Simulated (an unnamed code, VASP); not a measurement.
Two plane-wave programs on CO2

```xyz
6
Lattice="-1.9573 1.9573 2.9628 1.9573 -1.9573 2.9628 1.9573 1.9573 -2.9628" Properties=species:S:1:pos:R:3 pbc="T T T"
C     0.0000    0.0000    0.0000
C     0.0000    1.9573    1.4814
O     0.6546    0.9787    0.7407
O     0.9787    2.6120    2.2221
O    -0.9787    1.3027    2.2221
O    -0.6546    2.9360    0.7407
```

Alike in both runs: functional r2SCAN; k mesh 6 × 6 × 6; occupations gaussian, width 0.1 eV; no spin polarisation.

The unnamed code relaxed the structure, and its values are those at the end. VASP's run is a single point on that final structure, the one shown.

|  | VASP | unnamed code |
| --- | --- | --- |
| version | VASP 6.6.1 | unnamed code |
| potentials or method | VASP PAW PBE potentials, release 64 (C, O) | scalar-relativistic, plane waves, PAW |
| plane-wave cutoff (eV) | 520 | 500 |
| valence electrons in the cell | 32 | 32 |

```tsv
	VASP	unnamed code	unnamed code less VASP
gap on the k mesh at the Fermi level (eV)	8.47	8.59	+0.117
least direct gap on the mesh (eV)	8.87	8.96	+0.091
pressure (GPa)	2.0	-0.2	-2.24
rms of the force components (eV/Å)	0.052	0.009	-0.0423
```

VASP's potentials were made for PBE, not for r2SCAN. With one functional, cell and mesh, what is left measures potentials, basis and numerics.

How long it took:

|  | unnamed code | VASP |
| --- | --- | --- |
| wall time | 51 s | not given |
| run on | 1 thread | 1 core |
| processor | virtual AMD Turin (Zen 5) | Intel Xeon 8259CL |
| launch command | `dft run input.yaml --threads 1 --pin off --max-ram 2560MiB --backend cpu --events-out ev --progress --plain --runs-dir out` | `mpirun -np 1 vasp_std > vasp.out` |

Each run was timed once on a shared host, so it is rough. The unnamed code's time covers its whole relaxation, of 6 steps. The unnamed code was a development build.
